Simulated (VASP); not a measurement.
# Ir2Rh3 (P6_3/mmc) in VASP: a series of runs

The runs below take Ir2Rh3 through single point, with PBEsol, r2SCAN.

Program: VASP 6.6.1. These are calculated values, not measurements. Logs are shortened: lines on timing, memory, paths and dates and some standing lists are left out, and cuts for length are marked.

## 1. The cell of the first run

The structure is hexagonal, space group P6_3/mmc (No. 194). The conventional cell has a = 2.735 Å, b = 2.735 Å, c = 22.028 Å, α = 90.00°, β = 90.00°, γ = 120.00°. Ir (site symmetry 3m) has 6 Rh at 2.70 to 2.72 Å and 6 Ir at 2.74 Å within 3.6 Å. Within 3.6 Å of Rh (site symmetry 3m) lie 3 Ir at 2.70 Å and 9 Rh at 2.72 to 2.74 Å. Within 3.6 Å of Rh (site symmetry -6m2) lie 6 Ir at 2.72 Å and 6 Rh at 2.74 Å.

## 2. Single point, PBEsol

INCAR

```
SYSTEM = Ir2Rh3
PREC = Accurate
ENCUT = 520
EDIFF = 1E-6
ISMEAR = 0
SIGMA = 0.1
LREAL = .FALSE.
LASPH = .TRUE.
NELM = 60
ALGO = Fast
ISIF = 2
LWAVE = .FALSE.
LCHARG = .FALSE.
GGA = PS
NBANDS = 74
```

KPOINTS

```
regular mesh
0
G
  18 18 2
  0 0 0
```

POSCAR

```
Ir2Rh3
1.0
    2.7352136217      0.0000000000      0.0000000000
   -1.3676068109      2.3687644812      0.0000000000
    0.0000000000      0.0000000000     22.0276908000
Ir Rh
4 6
Direct
    0.3333333333      0.6666666667      0.6497330000
    0.3333333333      0.6666666667      0.8502670000
    0.6666666667      0.3333333333      0.1497330000
    0.6666666667      0.3333333333      0.3502670000
    0.3333333333      0.6666666667      0.0503750000
    0.3333333333      0.6666666667      0.2500000000
    0.3333333333      0.6666666667      0.4496250000
    0.6666666667      0.3333333333      0.5503750000
    0.6666666667      0.3333333333      0.7500000000
    0.6666666667      0.3333333333      0.9496250000
```

Potentials or basis: VASP PAW PBE potentials, release 64 (Ir, Rh_pv).

Run with:

```console
> cat potpaw_PBE.64/Ir/POTCAR potpaw_PBE.64/Rh_pv/POTCAR > POTCAR
> mpirun -np 1 vasp_std > vasp.out
```

OUTCAR:

```text
SYSTEM = Ir2Rh3
   PREC = Accurate
   ENCUT = 520
   EDIFF = 1E-6
   ISMEAR = 0
   LREAL = .FALSE.
   LASPH = .TRUE.
   NELM = 60
   ISIF = 2
   GGA = PS

 ion  position               nearest neighbor table
   1  0.333  0.667  0.650-   8 2.70   8 2.70   8 2.70   9 2.72   9 2.72   9 2.72
   2  0.333  0.667  0.850-  10 2.70  10 2.70  10 2.70   9 2.72   9 2.72   9 2.72
   3  0.667  0.333  0.150-   5 2.70   5 2.70   5 2.70   6 2.72   6 2.72   6 2.72
   4  0.667  0.333  0.350-   7 2.70   7 2.70   7 2.70   6 2.72   6 2.72   6 2.72
   5  0.333  0.667  0.050-   3 2.70   3 2.70   3 2.70  10 2.72  10 2.72  10 2.72
   6  0.333  0.667  0.250-   3 2.72   4 2.72   3 2.72   4 2.72   3 2.72   4 2.72
   7  0.333  0.667  0.450-   4 2.70   4 2.70   4 2.70   8 2.72   8 2.72   8 2.72
   8  0.667  0.333  0.550-   1 2.70   1 2.70   1 2.70   7 2.72   7 2.72   7 2.72
   9  0.667  0.333  0.750-   1 2.72   2 2.72   1 2.72   2 2.72   1 2.72   2 2.72
  10  0.667  0.333  0.950-   2 2.70   2 2.70   2 2.70   5 2.72   5 2.72   5 2.72

  LATTYP: Found a hexagonal cell.
 ALAT       =     2.7352136217
 C/A-ratio  =     8.0533712706

  Lattice vectors:

 A1 = (   2.7352136217,   0.0000000000,   0.0000000000)
 A2 = (  -1.3676068109,   2.3687644812,   0.0000000000)
 A3 = (   0.0000000000,   0.0000000000,  22.0276908000)

Analysis of symmetry for initial positions (statically):
=====================================================================
 Subroutine PRICEL returns:
 Original cell was already a primitive cell.

 Routine SETGRP: Setting up the symmetry group for a
 hexagonal supercell.

 Subroutine GETGRP returns: Found 24 space group operations
 (whereof 12 operations were pure point group operations)
 out of a pool of 24 trial point group operations.

The static configuration has the point symmetry D_3d.
 The point group associated with its full space group is D_6h.

Analysis of symmetry for dynamics (positions and initial velocities):
=====================================================================
 Subroutine PRICEL returns:
 Original cell was already a primitive cell.

 Routine SETGRP: Setting up the symmetry group for a
 hexagonal supercell.

 Subroutine GETGRP returns: Found 24 space group operations
 (whereof 12 operations were pure point group operations)
 out of a pool of 24 trial point group operations.

The dynamic configuration has the point symmetry D_3d.
 The point group associated with its full space group is D_6h.

 Subroutine INISYM returns: Found 24 space group operations
 (whereof 12 operations are pure point group operations),
 and found     1 'primitive' translations

----------------------------------------------------------------------------------------

                                     Primitive cell

  volume of cell :     142.7191

  direct lattice vectors                    reciprocal lattice vectors
     2.735213622  0.000000000  0.000000000     0.365602157  0.211080504  0.000000000
    -1.367606811  2.368764481  0.000000000     0.000000000  0.422161008  0.000000000
     0.000000000  0.000000000 22.027690800     0.000000000  0.000000000  0.045397405

  length of vectors
     2.735213622  2.735213622 22.027690800     0.422161008  0.422161008  0.045397405

  position of ions in fractional coordinates (direct lattice)
     0.333333333  0.666666667  0.649733000
     0.333333333  0.666666667  0.850267000
     0.666666667  0.333333333  0.149733000
     0.666666667  0.333333333  0.350267000
     0.333333333  0.666666667  0.050375000
     0.333333333  0.666666667  0.250000000
     0.333333333  0.666666667  0.449625000
     0.666666667  0.333333333  0.550375000
     0.666666667  0.333333333  0.750000000
     0.666666667  0.333333333  0.949625000

  ion indices of the primitive-cell ions
   primitive index   ion index
                 1           1
                 2           2
                 3           3
                 4           4
                 5           5
                 6           6
                 7           7
                 8           8
                 9           9
                10          10

----------------------------------------------------------------------------------------

 KPOINTS: regular mesh

Automatic generation of k-mesh.
 Grid dimensions read from file:
 generate k-points for:   18   18    2

 Generating k-lattice:

  Cartesian coordinates                     Fractional coordinates (reciprocal lattice)
     0.020311231  0.011726695  0.000000000     0.055555556 -0.000000000  0.000000000
     0.000000000  0.023453389  0.000000000     0.000000000  0.055555556  0.000000000
     0.000000000  0.000000000  0.022698702     0.000000000  0.000000000  0.500000000

  Length of vectors
     0.023453389  0.023453389  0.022698702

  Shift w.r.t. Gamma in fractional coordinates (k-lattice)
     0.000000000  0.000000000  0.000000000

 Subroutine IBZKPT returns following result:
 ===========================================

 Found     74 irreducible k-points:

 Following reciprocal coordinates:
            Coordinates               Weight
  0.000000  0.000000  0.000000      1.000000
  0.055556  0.000000  0.000000      6.000000
  0.111111  0.000000  0.000000      6.000000
  0.166667 -0.000000  0.000000      6.000000
  0.222222  0.000000  0.000000      6.000000
  0.277778  0.000000  0.000000      6.000000
[... 16 lines left out ...]
  0.333333  0.111111  0.000000     12.000000
  0.388889  0.111111  0.000000     12.000000
 [... further k-points ...]
   k-points           NKPTS =     74   k-points in BZ     NKDIM =     74   number of bands    NBANDS=     74
   number of dos      NEDOS =    301   number of ions     NIONS =     10
   total plane-waves  NPLWV =  67200
   dimension x,y,z NGX =    20 NGY =   20 NGZ =  168
   dimension x,y,z NGXF=    40 NGYF=   40 NGZF=  336
   ions per type =               4   6
   NGX,Y,Z   is equivalent  to a cutoff of  12.16, 12.16, 12.68 a.u.
   NGXF,Y,Z  is equivalent  to a cutoff of  24.31, 24.31, 25.36 a.u.
 SYSTEM =  Ir2Rh3
   PREC   = accura    normal or accurate (medium, high low for compatibility)
   ISTART =      0    job   : 0-new  1-cont  2-samecut
   ICHARG =      2    charge: 1-file 2-atom 10-const
   ISPIN  =      1    spin polarized calculation?
   LNONCOLLINEAR =      F non collinear calculations
   LSORBIT =      F    spin-orbit coupling
   LASPH  =      T    aspherical Exc in radial PAW
   ENCUT  =  520.0 eV  38.22 Ry    6.18 a.u.   5.09  5.09 40.96*2*pi/ulx,y,z
   NELM   =     60;   NELMIN=  2; NELMDL= -5     # of ELM steps
   EDIFF  = 0.1E-05   stopping-criterion for ELM
   LREAL  =      F    real-space projection
   EDIFFG = 0.1E-04   stopping-criterion for IOM
   NSW    =      0    number of steps for IOM
   IBRION =     -1    ionic relax: 0-MD 1-quasi-New 2-CG
   NFREE  =      0    steps in history (QN), initial steepest desc. (CG)
   ISIF   =      2    stress and relaxation
   ISYM   =      2    0-nonsym 1-usesym 2-fastsym
   POTIM  = 0.5000    time-step for ionic-motion
   TEBEG  =    0.0;   TEEND  =   0.0 temperature during run
   PSTRESS=    0.0 pullay stress
   NELECT =     126.0000    total number of electrons
   NUPDOWN=      -1.0000    fix difference up-down
   EMIN   =  10.00;   EMAX   =-10.00  energy-range for DOS
   EFERMI =   0.00;   METHOD = LEGACY
   ISMEAR =     0;   SIGMA  =   0.10  broadening in eV -4-tet -1-fermi 0-gaus
   EFERMI_NEDOS =   21; number of points for ismear=-14 and -15
   IALGO  =     68    algorithm
   IMIX   =      4    mixing-type and parameters
     AMIX     =   0.40;   BMIX     =  1.00
     AMIX_MAG =   1.60;   BMIX_MAG =  1.00
  volume/ion in A,a.u.               =      14.27        96.31
  Fermi-wavevector in a.u.,A,eV,Ry     =   1.570499  2.967813 33.558319  2.466467
  Thomas-Fermi vector in A             =   2.672223
   LORBIT       =      0    0 simple, 1 ext, 2 COOP (PROOUT), +10 PAW based schemes
   GGA     = PS    functional components
   LHFCALC =     F    Hartree Fock is set to
   AEXX    =    0.0000 exact exchange contribution
   IVDW    =     0    specifies the selected vdW correction
   LEPSILON=     F    determine dielectric tensor
   LRPA    =     F    only Hartree local field effects (RPA)
 non-spin polarized calculation
 RMM-DIIS sequential band-by-band and
 Gauss-broadening in eV      SIGMA  =   0.10
  energy-cutoff  :      520.00
  volume of cell :      142.72
 maximum number of plane-waves:      3882
   NGX = 11   NGY = 11   NGZ = 81

 number of electron     126.0000002 magnetization

 Free energy of the ion-electron system (eV)
  ---------------------------------------------------
  ext. energy  EPLUGINS =         0.00000000
  ---------------------------------------------------
  free energy    TOTEN  =       -87.66921193 eV

  energy without entropy =      -87.59682826  energy(sigma->0) =      -87.63302009

 E-fermi :  10.7798     XC(G=0): -14.0108

 val. band max:       10.7778753998   @ k =   0.3333   0.0556   0.0000
 cond. band min:      10.7818675752   @ k =   0.0556   0.0000   0.0000
 fundamental gap:      0.0039921754
 Fermi energy:        10.7798160662

 k-point     1 :       0.0000    0.0000    0.0000
  band No.  band energies     occupation
      1     -36.1870      2.00000
      2     -36.1868      2.00000
      3     -36.1183      2.00000
      4     -36.1181      2.00000
      5     -35.8677      2.00000
      6     -35.8676      2.00000
[... 66 lines left out ...]
     73      10.9808      0.00448
     74      10.9833      0.00401

 k-point     2 :       0.0556    0.0000    0.0000
  band No.  band energies     occupation
      1     -36.1833      2.00000
      2     -36.1832      2.00000
      3     -36.1164      2.00000
      4     -36.1161      2.00000
      5     -35.8698      2.00000
      6     -35.8697      2.00000
[... 66 lines left out ...]
     73      11.4452      0.00000
     74      12.1184      0.00000

 k-point     3 :       0.1111    0.0000    0.0000
  band No.  band energies     occupation
      1     -36.1729      2.00000
      2     -36.1728      2.00000
      3     -36.1107      2.00000
      4     -36.1105      2.00000
      5     -35.8779      2.00000
      6     -35.8779      2.00000
[... 1606 lines left out ...]
     73      12.5523      0.00000
     74      13.8176      0.00000

 k-point    24 :       0.3889    0.1111    0.0000
  band No.  band energies     occupation
      1     -36.2091      2.00000
      2     -36.2090      2.00000
      3     -36.1835      2.00000
      4     -36.1834      2.00000
      5     -36.1573      2.00000
      6     -36.1573      2.00000
[... 66 lines left out ...]
     73      13.4020      0.00000
     74      14.5848      0.00000

 [... further k-points ...]

------------------------ aborting loop because EDIFF is reached ----------------------------------------

  FORCE on cell =-STRESS in cart. coord.  units (eV):
  Direction    XX          YY          ZZ          XY          YZ          ZX
  --------------------------------------------------------------------------------------
  -------------------------------------------------------------------------------------
  Total       -9.3156552     -9.3156552     -9.4040401      0.0000000      0.0000000      0.0000000
  in kB     -104.5783730   -104.5783730   -105.5705904      0.0000000      0.0000000      0.0000000
  external PRESSURE =    -104.9091122 kB  Pullay stress =       0.0000000 kB

 VOLUME and BASIS-vectors are now :
 -----------------------------------------------------------------------------
  energy-cutoff  :      520.00
  volume of cell :      142.72
      direct lattice vectors                 reciprocal lattice vectors
     2.735213622  0.000000000  0.000000000     0.365602157  0.211080504  0.000000000
    -1.367606811  2.368764481  0.000000000     0.000000000  0.422161008  0.000000000
     0.000000000  0.000000000 22.027690800     0.000000000  0.000000000  0.045397405

 POSITION                                       TOTAL-FORCE (eV/Angst)
 -----------------------------------------------------------------------------------
     -0.00000      1.57918     14.31212         0.000000      0.000000      0.002516
     -0.00000      1.57918     18.72942         0.000000     -0.000000     -0.002516
      1.36761      0.78959      3.29827         0.000000     -0.000000      0.002516
      1.36761      0.78959      7.71557         0.000000     -0.000000     -0.002516
     -0.00000      1.57918      1.10964         0.000000      0.000000      0.003267
     -0.00000      1.57918      5.50692        -0.000000     -0.000000      0.000000
     -0.00000      1.57918      9.90420         0.000000     -0.000000     -0.003267
      1.36761      0.78959     12.12349        -0.000000     -0.000000      0.003267
      1.36761      0.78959     16.52077        -0.000000     -0.000000      0.000000
      1.36761      0.78959     20.91805        -0.000000     -0.000000     -0.003267
 -----------------------------------------------------------------------------------
    total drift:                               -0.000000      0.000000     -0.000000

  FREE ENERGIE OF THE ION-ELECTRON SYSTEM (eV)
  ---------------------------------------------------
  free  energy   TOTEN  =       -87.6692119303 eV

  energy  without entropy=      -87.5968282589  energy(sigma->0) =      -87.63302009
```

Wall time 30 min (1 thread of Intel Xeon 8259CL, shared host); peak memory 0.65 GiB.

Results:

* Free energy: -87.6692 eV
* Pressure: -10.5 GPa
* Largest force: 0.003 eV/Å
* Band gap on the k mesh: zero (bands 63 and 64 overlap by 2.19 eV)

Forces on the atoms (eV/Å):
```
Ir   0.000  0.000  0.003
Ir   0.000  0.000 -0.003
Ir   0.000  0.000  0.003
Ir   0.000  0.000 -0.003
Rh   0.000  0.000  0.003
Rh   0.000  0.000  0.000
Rh   0.000  0.000 -0.003
Rh   0.000  0.000  0.003
Rh   0.000  0.000  0.000
Rh   0.000  0.000 -0.003
```

Caveat: the cell stands under tension; the PAW data sets were made with another functional, which shifts forces and pressure a little; spin-orbit coupling is left out, which moves the levels of the heavy elements.

## 3. Single point, r2SCAN

POSCAR is that of step 2.

INCAR.step1

```
SYSTEM = Ir2Rh3
  ALGO = Normal
  EDIFF = 1E-4
  ENCUT = 520
  GGA = PE
  ISMEAR = 0
  KPAR = 2
  LASPH = .TRUE.
  LCHARG = .FALSE.
  LREAL = .FALSE.
  LWAVE = .TRUE.
  NBANDS = 74
  NELM = 60
  PREC = Accurate
  SIGMA = 0.1
```

INCAR.step2

```
SYSTEM = Ir2Rh3
  ALGO = Normal
  EDIFF = 1E-6
  ENCUT = 520
  ISIF = 2
  ISMEAR = 0
  ISTART = 1
  KPAR = 2
  LASPH = .TRUE.
  LCHARG = .FALSE.
  LMIXTAU = .TRUE.
  LREAL = .FALSE.
  LWAVE = .FALSE.
  METAGGA = R2SCAN
  NBANDS = 74
  NELM = 60
  PREC = Accurate
  SIGMA = 0.1
```

KPOINTS

```
k-points
0
G
  18 18 2
  0 0 0
```

Potentials or basis: VASP PAW PBE potentials, release 64 (Ir, Rh_pv).

Run with:

```console
> cat potpaw_PBE.64/Ir/POTCAR potpaw_PBE.64/Rh_pv/POTCAR > POTCAR
> cp INCAR.step1 INCAR
> mpirun -np 2 vasp_std > vasp.out
> cp INCAR.step2 INCAR
> mpirun -np 2 vasp_std > vasp.out
```

It took 17 min on 2 MPI ranks of Intel Xeon 6975P-C (Granite Rapids), shared host; peak memory 0.66 GiB.

Results (log left out):

```
Free energy            : -353.9218 eV
Pressure               : -5.1 GPa
Largest force          : 0.007 eV/Å
Band gap on the k mesh : zero (bands 63 and 64 overlap by 2.25 eV)
```

Forces in eV/Å, atoms in the order of the input:
```
Ir   0.000  0.000 -0.007
Ir   0.000  0.000  0.007
Ir   0.000  0.000 -0.007
Ir   0.000  0.000  0.007
Rh   0.000  0.000  0.001
Rh   0.000  0.000  0.000
Rh   0.000  0.000 -0.001
Rh   0.000  0.000  0.001
Rh   0.000  0.000  0.000
Rh   0.000  0.000 -0.001
```

Stress tensor (GPa, compression positive):
```
-5.07  0.00  0.00
 0.00 -5.07  0.00
 0.00  0.00 -5.28
```

Levels at points of the mesh, in eV from the Fermi level:
```csv
k point,band 60,band 61,band 62,band 63,band 64,band 65
"(0.00, 0.00, 0.00)",-1.67,-1.67,-1.20,-1.01,-0.91,-0.91
"(0.50, 0.00, 0.00)",0.48,0.51,0.52,0.56,0.76,1.15
"(0.00, 0.00, 0.50)",-2.01,-1.29,-1.29,-1.29,-1.29,-0.50
"(0.50, 0.00, 0.50)",0.41,0.51,0.51,0.62,0.62,1.15
```

Caveat: the highest band is partly filled, so the run has too few bands; the cell stands under tension; the PAW data sets were made with another functional, which shifts forces and pressure a little; spin-orbit coupling is left out, which moves the levels of the heavy elements.
